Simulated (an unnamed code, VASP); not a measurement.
**Two plane-wave programs on SnS2**

Contents of POSCAR:

```
SnS2
1.0
    3.6235996058      0.0000000000      0.0000000000
   -1.8117998029      3.1381293118      0.0000000000
    0.0000000000      0.0000000000      5.4175484982
Sn S
1 2
Direct
    0.0000000000      0.0000000000      0.0000000000
    0.3333333333      0.6666666667      0.2720014038
    0.6666666667      0.3333333333      0.7279985962
```

The input INCAR.step1:

```
SYSTEM = SnS2
ALGO = Normal
EDIFF = 1E-5
ENCUT = 400
GGA = PE
GGA_COMPAT = .FALSE.
ISIF = 2
ISMEAR = 0
LASPH = .TRUE.
LCHARG = .FALSE.
LREAL = .FALSE.
LWAVE = .TRUE.
NBANDS = 20
NELM = 120
PREC = Accurate
SIGMA = 0.05
```

Contents of INCAR.step2:

```
SYSTEM = SnS2
AEXX = 0.15
ALGO = Normal
EDIFF = 1E-6
ENCUT = 400
GGA = PE
GGA_COMPAT = .FALSE.
ISIF = 2
ISMEAR = 0
ISTART = 1
LASPH = .TRUE.
LCHARG = .FALSE.
LHFCALC = .TRUE.
LREAL = .FALSE.
LWAVE = .FALSE.
NBANDS = 20
NELM = 120
PREC = Accurate
PRECFOCK = Normal
SIGMA = 0.05
```

KPOINTS

```
k-points
0
G
  4 4 2
  0 0 0
```

Input for the unnamed code:

```yaml
crystal:
  lattice:
    - [3.6235996058, 0.0, 0.0]
    - [-1.8117998029, 3.1381293118, 0.0]
    - [0.0, 0.0, 5.4175484982]
  atoms:
    - { symbol: Sn, position: [0.0, 0.0, 0.0] }
    - { symbol: S, position: [0.3333333333, 0.6666666667, 0.2720014038] }
    - { symbol: S, position: [0.6666666667, 0.3333333333, 0.7279985962] }
basis:
  ecutwfc: 420
  ecutrho_ratio: 4
kpoints:
  mp_grid: { grid: [4, 4, 2] }
hamiltonian:
  xc: { exchange: pbe, correlation: pbe, exx: { coeff: 0.15 } }
scf:
  occupations: { method: gaussian, width: 0.05 }
  n_extra_bands: 10
output:
  forces: true
  stress: true
  eigenvalues: true
  populations: true
  dos: { projected: true, de: 0.02 }
```

Alike in both runs: task single point; functional PBE-based global hybrid with a share of 0.15 of exact exchange; k mesh 4 × 4 × 2; occupations gaussian, width 0.05 eV; no spin polarisation.

```csv
,VASP,unnamed code
version,VASP 6.6.1,unnamed code
potentials or method,"VASP PAW PBE potentials, release 64 (Sn_d, S)","scalar-relativistic, plane waves, PAW"
plane-wave cutoff (eV),400,420
valence electrons in the cell,26,26
```

|  | VASP | unnamed code | unnamed code less VASP |
| --- | --- | --- | --- |
| gap on the k mesh at the Fermi level (eV) | 2.21 | 2.16 | -0.050 |
| least direct gap on the mesh (eV) | 2.55 | 2.47 | -0.077 |
| pressure (GPa) | 4.7 | 5.0 | +0.27 |
| traceless stress, the component that is largest in VASP (GPa) | -0.52 | -0.56 | -0.044 |
| rms of the force components (eV/Å) | 0.179 | 0.183 | +0.0034 |

VASP's potentials were made for PBE, not for PBE-based global hybrid. Atom by atom the forces differ by 0.003 eV/Å (rms over components). The unnamed code's warnings: stress exchange threshold loose, stress scf threshold loose.

The k mesh is coarse, so the values compare programs but aren't converged.

How long it took:

- unnamed code: 5.1 s of wall time on 4 threads of an Arm Neoverse V1, started by `dft run input.yaml --threads 4 --pin off --max-ram 8192MiB --backend cpu --events-out ev --progress --plain --runs-dir out`.

Each time is that of a single run on a shared host, so it is rough. A run may also have computed things that aren't shown. The unnamed code was a development build.
